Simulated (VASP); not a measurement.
# TaAl4 (Pm-3m) in VASP: single point with PBE

Aim: the single point of TaAl4 with PBE.

Program: VASP 6.6.1. These are calculated values, not measurements. Logs are shortened: lines on timing, memory, paths and dates and some standing lists are left out, and cuts for length are marked.

### 1 The cell of the first run

It takes space group Pm-3m (No. 221, cubic). The conventional cell has a = 5.076 Å, b = 5.076 Å, c = 5.076 Å, α = 90.00°, β = 90.00°, γ = 90.00°. Within 3.3 Å of Ta (site symmetry m-3m) lie 6 Al at 2.54 Å. Al (site symmetry 4/mmm) has 2 Ta at 2.54 Å within 3.3 Å. Within 4.7 Å of Al (site symmetry m-3m) lie 12 Al at 3.59 Å and 8 Ta at 4.40 Å.

### 2 Single point, PBE

The input, POSCAR:

```
TaAl4
1.0
    5.0756230654      0.0000000000      0.0000000000
    0.0000000000      5.0756230654      0.0000000000
    0.0000000000      0.0000000000      5.0756230654
Ta Al
1 4
Direct
    0.5000000000      0.5000000000      0.5000000000
    0.0000000000      0.5000000000      0.5000000000
    0.5000000000      0.0000000000      0.5000000000
    0.5000000000      0.5000000000      0.0000000000
    0.0000000000      0.0000000000      0.0000000000
```

The input, INCAR.step1:

```
SYSTEM = TaAl4
ALGO = Normal
EDIFF = 1E-6
ENCUT = 400
GGA = PE
GGA_COMPAT = .FALSE.
ISIF = 2
ISMEAR = 0
LASPH = .TRUE.
LCHARG = .TRUE.
LMAXMIX = 4
LORBIT = 11
LREAL = .FALSE.
LWAVE = .FALSE.
NBANDS = 20
NEDOS = 2001
NELM = 120
PREC = Accurate
SIGMA = 0.1
```

The input, KPOINTS.step1:

```
k-points
0
G
  8 8 8
  0 0 0
```

The input, INCAR.step2:

```
SYSTEM = TaAl4
ALGO = Normal
EDIFF = 1E-6
ENCUT = 400
GGA = PE
GGA_COMPAT = .FALSE.
ICHARG = 11
ISIF = 2
ISMEAR = -5
LASPH = .TRUE.
LCHARG = .FALSE.
LMAXMIX = 4
LORBIT = 10
LREAL = .FALSE.
LWAVE = .FALSE.
NEDOS = 2001
NELM = 120
PREC = Accurate
SIGMA = 0.1
```

The input, KPOINTS.step2:

```
k-points
0
G
  12 12 12
  0 0 0
```

Potentials or basis: VASP PAW PBE potentials, release 64 (Ta_pv, Al).

Launch:

```
$ cat potpaw_PBE.64/Ta_pv/POTCAR potpaw_PBE.64/Al/POTCAR > POTCAR
$ cp INCAR.step1 INCAR
$ cp KPOINTS.step1 KPOINTS
$ mpirun -np 1 vasp_std > vasp.out
$ cp INCAR.step2 INCAR
$ cp KPOINTS.step2 KPOINTS
$ mpirun -np 1 vasp_std > vasp.out
```

OUTCAR:

```text
SYSTEM = TaAl4
   EDIFF = 1E-6
   ENCUT = 400
   GGA = PE
   ICHARG = 11
   ISIF = 2
   ISMEAR = -5
   LASPH = .TRUE.
   LORBIT = 10
   LREAL = .FALSE.
   NELM = 120
   PREC = Accurate

 ion  position               nearest neighbor table
   1  0.500  0.500  0.500-   2 2.54   3 2.54   4 2.54   4 2.54   3 2.54   2 2.54
   2  0.000  0.500  0.500-   1 2.54   1 2.54
   3  0.500  0.000  0.500-   1 2.54   1 2.54
   4  0.500  0.500  0.000-   1 2.54   1 2.54
   5  0.000  0.000  0.000-

  LATTYP: Found a simple cubic cell.
 ALAT       =     5.0756230654

  Lattice vectors:

 A1 = (   5.0756230654,   0.0000000000,   0.0000000000)
 A2 = (   0.0000000000,   5.0756230654,   0.0000000000)
 A3 = (   0.0000000000,   0.0000000000,   5.0756230654)

Analysis of symmetry for initial positions (statically):
=====================================================================
 Subroutine PRICEL returns:
 Original cell was already a primitive cell.

 Routine SETGRP: Setting up the symmetry group for a
 simple cubic supercell.

 Subroutine GETGRP returns: Found 48 space group operations
 (whereof 48 operations were pure point group operations)
 out of a pool of 48 trial point group operations.

The static configuration has the point symmetry O_h .

Analysis of symmetry for dynamics (positions and initial velocities):
=====================================================================
 Subroutine PRICEL returns:
 Original cell was already a primitive cell.

 Routine SETGRP: Setting up the symmetry group for a
 simple cubic supercell.

 Subroutine GETGRP returns: Found 48 space group operations
 (whereof 48 operations were pure point group operations)
 out of a pool of 48 trial point group operations.

The dynamic configuration has the point symmetry O_h .

 Subroutine INISYM returns: Found 48 space group operations
 (whereof 48 operations are pure point group operations),
 and found     1 'primitive' translations

----------------------------------------------------------------------------------------

                                     Primitive cell

  volume of cell :     130.7579

  direct lattice vectors                    reciprocal lattice vectors
     5.075623065  0.000000000  0.000000000     0.197020147  0.000000000  0.000000000
     0.000000000  5.075623065  0.000000000     0.000000000  0.197020147  0.000000000
     0.000000000  0.000000000  5.075623065     0.000000000  0.000000000  0.197020147

  length of vectors
     5.075623065  5.075623065  5.075623065     0.197020147  0.197020147  0.197020147

  position of ions in fractional coordinates (direct lattice)
     0.500000000  0.500000000  0.500000000
     0.000000000  0.500000000  0.500000000
     0.500000000  0.000000000  0.500000000
     0.500000000  0.500000000  0.000000000
     0.000000000  0.000000000  0.000000000

  ion indices of the primitive-cell ions
   primitive index   ion index
                 1           1
                 2           2
                 3           3
                 4           4
                 5           5

----------------------------------------------------------------------------------------

 KPOINTS: k-points

Automatic generation of k-mesh.
 Grid dimensions read from file:
 generate k-points for:   12   12   12

 Generating k-lattice:

  Cartesian coordinates                     Fractional coordinates (reciprocal lattice)
     0.016418346  0.000000000  0.000000000     0.083333333  0.000000000  0.000000000
     0.000000000  0.016418346  0.000000000     0.000000000  0.083333333  0.000000000
     0.000000000  0.000000000  0.016418346     0.000000000  0.000000000  0.083333333

  Length of vectors
     0.016418346  0.016418346  0.016418346

  Shift w.r.t. Gamma in fractional coordinates (k-lattice)
     0.000000000  0.000000000  0.000000000

 TETIRR: Found    854 inequivalent tetrahedra from    10368

 Subroutine IBZKPT returns following result:
 ===========================================

 Found     84 irreducible k-points:

 Following reciprocal coordinates:
            Coordinates               Weight
  0.000000  0.000000  0.000000      1.000000
  0.083333  0.000000  0.000000      6.000000
  0.166667  0.000000  0.000000      6.000000
  0.250000  0.000000  0.000000      6.000000
  0.333333  0.000000  0.000000      6.000000
  0.416667  0.000000  0.000000      6.000000
[... 16 lines left out ...]
  0.333333  0.333333  0.000000     12.000000
  0.416667  0.333333  0.000000     24.000000
 [... further k-points ...]
   k-points           NKPTS =     84   k-points in BZ     NKDIM =     84   number of bands    NBANDS=     15
   number of dos      NEDOS =   2001   number of ions     NIONS =      5
   total plane-waves  NPLWV =  46656
   dimension x,y,z NGX =    36 NGY =   36 NGZ =   36
   dimension x,y,z NGXF=    72 NGYF=   72 NGZF=   72
   ions per type =               1   4
   NGX,Y,Z   is equivalent  to a cutoff of  11.79, 11.79, 11.79 a.u.
   NGXF,Y,Z  is equivalent  to a cutoff of  23.58, 23.58, 23.58 a.u.
 SYSTEM =  TaAl4
   PREC   = accura    normal or accurate (medium, high low for compatibility)
   ISTART =      0    job   : 0-new  1-cont  2-samecut
   ICHARG =     11    charge: 1-file 2-atom 10-const
   ISPIN  =      1    spin polarized calculation?
   LNONCOLLINEAR =      F non collinear calculations
   LSORBIT =      F    spin-orbit coupling
   LASPH  =      T    aspherical Exc in radial PAW
   ENCUT  =  400.0 eV  29.40 Ry    5.42 a.u.   8.28  8.28  8.28*2*pi/ulx,y,z
   NELM   =    120;   NELMIN=  2; NELMDL=  0     # of ELM steps
   EDIFF  = 0.1E-05   stopping-criterion for ELM
   LREAL  =      F    real-space projection
   EDIFFG = 0.1E-04   stopping-criterion for IOM
   NSW    =      0    number of steps for IOM
   IBRION =     -1    ionic relax: 0-MD 1-quasi-New 2-CG
   NFREE  =      0    steps in history (QN), initial steepest desc. (CG)
   ISIF   =      2    stress and relaxation
   ISYM   =      2    0-nonsym 1-usesym 2-fastsym
   POTIM  = 0.5000    time-step for ionic-motion
   TEBEG  =    0.0;   TEEND  =   0.0 temperature during run
   PSTRESS=    0.0 pullay stress
   NELECT =      23.0000    total number of electrons
   NUPDOWN=      -1.0000    fix difference up-down
   EMIN   =  10.00;   EMAX   =-10.00  energy-range for DOS
   EFERMI =   0.00;   METHOD = LEGACY
   ISMEAR =    -5;   SIGMA  =   0.10  broadening in eV -4-tet -1-fermi 0-gaus
   EFERMI_NEDOS =   21; number of points for ismear=-14 and -15
   IALGO  =     38    algorithm
   IMIX   =      4    mixing-type and parameters
     AMIX     =   0.40;   BMIX     =  1.00
     AMIX_MAG =   1.60;   BMIX_MAG =  1.00
  volume/ion in A,a.u.               =      26.15       176.48
  Fermi-wavevector in a.u.,A,eV,Ry     =   0.917265  1.733379 11.447599  0.841375
  Thomas-Fermi vector in A             =   2.042214
   LORBIT       =     10    0 simple, 1 ext, 2 COOP (PROOUT), +10 PAW based schemes
   GGA     = PE    functional components
   LHFCALC =     F    Hartree Fock is set to
   AEXX    =    0.0000 exact exchange contribution
   IVDW    =     0    specifies the selected vdW correction
   LEPSILON=     F    determine dielectric tensor
   LRPA    =     F    only Hartree local field effects (RPA)
 non-spin polarized calculation
 Fermi weights with tetrahedron method with Bloechl corrections
  energy-cutoff  :      400.00
  volume of cell :      130.76
 maximum number of plane-waves:      2408
 NGX is ok and might be reduce to    36

 number of electron      22.9999993 magnetization

 Free energy of the ion-electron system (eV)
  ---------------------------------------------------
  ext. energy  EPLUGINS =         0.00000000
  ---------------------------------------------------
  free energy    TOTEN  =       -21.89296859 eV

  energy without entropy =      -21.89296859  energy(sigma->0) =      -21.89296859

 E-fermi :   2.9858     XC(G=0):  -8.8235

 val. band max:        3.0278125097   @ k =   0.1667   0.1667   0.1667
 cond. band min:       2.9933816677   @ k =   0.3333   0.1667   0.0000
 fundamental gap:     -0.0344308420
 Fermi energy:         2.9857903106

 k-point     1 :       0.0000    0.0000    0.0000
  band No.  band energies     occupation
      1     -30.2367      2.00000
      2     -30.2367      2.00000
      3     -30.2367      2.00000
      4      -4.3589      2.00000
      5      -0.3980      2.00000
      6      -0.3980      2.00000
      7       0.7650      2.00000
      8       1.9654      2.00000
      9       1.9654      2.00000
     10       1.9654      2.00000
     11       3.5331      0.00000
     12       3.5331      0.00000
     13       3.5331      0.00000
     14       6.4430      0.00000
     15       6.4865      0.00000

 k-point     2 :       0.0833    0.0000    0.0000
  band No.  band energies     occupation
      1     -30.2370      2.00000
      2     -30.2367      2.00000
      3     -30.2367      2.00000
      4      -4.3175      2.00000
      5      -0.4589      2.00000
      6      -0.3858      2.00000
      7       0.6089      2.00000
      8       1.9741      2.00000
      9       1.9741      2.00000
     10       2.1882      2.00000
     11       3.5041      0.00000
     12       3.5041      0.00000
     13       3.5396      0.00000
     14       6.0596      0.00000
     15       6.1904      0.00000

 k-point     3 :       0.1667    0.0000    0.0000
  band No.  band energies     occupation
      1     -30.2378      2.00000
      2     -30.2367      2.00000
      3     -30.2367      2.00000
      4      -4.1946      2.00000
      5      -0.7256      2.00000
      6      -0.3519      2.00000
      7       0.4890      2.00000
      8       1.9978      2.00000
      9       1.9978      2.00000
     10       2.5665      2.00000
     11       3.4310      0.00000
     12       3.4310      0.00000
     13       3.5574      0.00000
     14       5.5796      0.00000
     15       5.5855      0.00000

 k-point     4 :       0.2500    0.0000    0.0000
  band No.  band energies     occupation
      1     -30.2389      2.00000
      2     -30.2367      2.00000
      3     -30.2367      2.00000
      4      -3.9953      2.00000
      5      -1.1912      2.00000
      6      -0.3036      2.00000
      7       0.6155      2.00000
      8       2.0300      2.00000
      9       2.0300      2.00000
     10       2.7976      2.00000
     11       3.3440     -0.05233
     12       3.3440      0.00000
     13       3.5823      0.00000
     14       5.0228      0.00000
     15       5.1605      0.00000
[... 307 lines left out ...]
 k-point    22 :       0.5000    0.2500    0.0000
  band No.  band energies     occupation
      1     -30.2411      2.00000
      2     -30.2389      2.00000
      3     -30.2367      2.00000
      4      -2.8866      2.00000
      5      -2.0851      2.00000
      6      -0.3917      2.00000
      7       0.2846      2.00000
      8       1.5957      2.00000
      9       2.2778      2.00000
     10       2.4546      2.00000
     11       2.6850      2.00000
     12       2.7585      2.09488
     13       4.1197      0.00000
     14       4.8014      0.00000
     15       5.2561      0.00000

 k-point    23 :       0.3333    0.3333    0.0000
  band No.  band energies     occupation
      1     -30.2400      2.00000
      2     -30.2400      2.00000
      3     -30.2367      2.00000
      4      -3.0967      2.00000
      5      -1.3324      2.00000
      6      -0.9482      2.00000
      7       0.1202      2.00000
      8       1.6621      2.00000
      9       2.3019      2.00000
     10       2.3504      2.00000
     11       2.7176      2.00000
     12       2.8944      2.03961
     13       4.1618      0.00000
     14       4.8980      0.00000
     15       5.0267      0.00000

 k-point    24 :       0.4167    0.3333    0.0000
  band No.  band energies     occupation
      1     -30.2408      2.00000
      2     -30.2400      2.00000
      3     -30.2367      2.00000
      4      -2.8004      2.00000
      5      -1.6350      2.00000
      6      -0.8035      2.00000
      7      -0.0807      2.00000
      8       1.5005      2.00000
      9       2.3669      2.00000
     10       2.3878      2.00000
     11       2.6495      2.00000
     12       2.8465      2.00000
     13       4.2384      0.00000
     14       4.7166      0.00000
     15       4.9259      0.00000

 [... further k-points ...]
[... 5 lines left out ...]
  --------------------------------------------------------------------------------------
  -------------------------------------------------------------------------------------
  Total        0.0837568      0.0837568      0.0837568      0.0000000      0.0000000      0.0000000
  in kB        1.0262722      1.0262722      1.0262722      0.0000000      0.0000000      0.0000000
  external PRESSURE =       1.0262722 kB  Pullay stress =       0.0000000 kB

 VOLUME and BASIS-vectors are now :
 -----------------------------------------------------------------------------
  energy-cutoff  :      400.00
  volume of cell :      130.76
      direct lattice vectors                 reciprocal lattice vectors
     5.075623065  0.000000000  0.000000000     0.197020147  0.000000000  0.000000000
     0.000000000  5.075623065  0.000000000     0.000000000  0.197020147  0.000000000
     0.000000000  0.000000000  5.075623065     0.000000000  0.000000000  0.197020147

 POSITION                                       TOTAL-FORCE (eV/Angst)
 -----------------------------------------------------------------------------------
      2.53781      2.53781      2.53781         0.000000      0.000000      0.000000
      0.00000      2.53781      2.53781         0.000000      0.000000      0.000000
      2.53781      0.00000      2.53781         0.000000      0.000000      0.000000
      2.53781      2.53781      0.00000         0.000000      0.000000      0.000000
      0.00000      0.00000      0.00000         0.000000      0.000000      0.000000
 -----------------------------------------------------------------------------------
    total drift:                                0.000000      0.000000      0.000000

  FREE ENERGIE OF THE ION-ELECTRON SYSTEM (eV)
  ---------------------------------------------------
  free  energy   TOTEN  =       -21.8929685936 eV

  energy  without entropy=      -21.8929685936  energy(sigma->0) =      -21.89296859

 total charge

# of ion       s       p       d       tot
------------------------------------------
    1        0.379   6.096   2.646   9.122
    2        0.502   0.303   0.000   0.805
    3        0.502   0.303   0.000   0.805
    4        0.502   0.303   0.000   0.805
    5        0.593   0.128   0.000   0.720
--------------------------------------------------
tot          2.479   7.133   2.646  12.257
```

It took 3.7 min on 1 thread of Intel Xeon 8481C, shared host; peak memory 0.26 GiB.

Results:

- Valence electrons inside the program's atomic spheres: Ta 9.12; Al 0.81, 0.72 (each value once)

Caveat: spin-orbit coupling is left out, which moves the levels of the heavy elements.
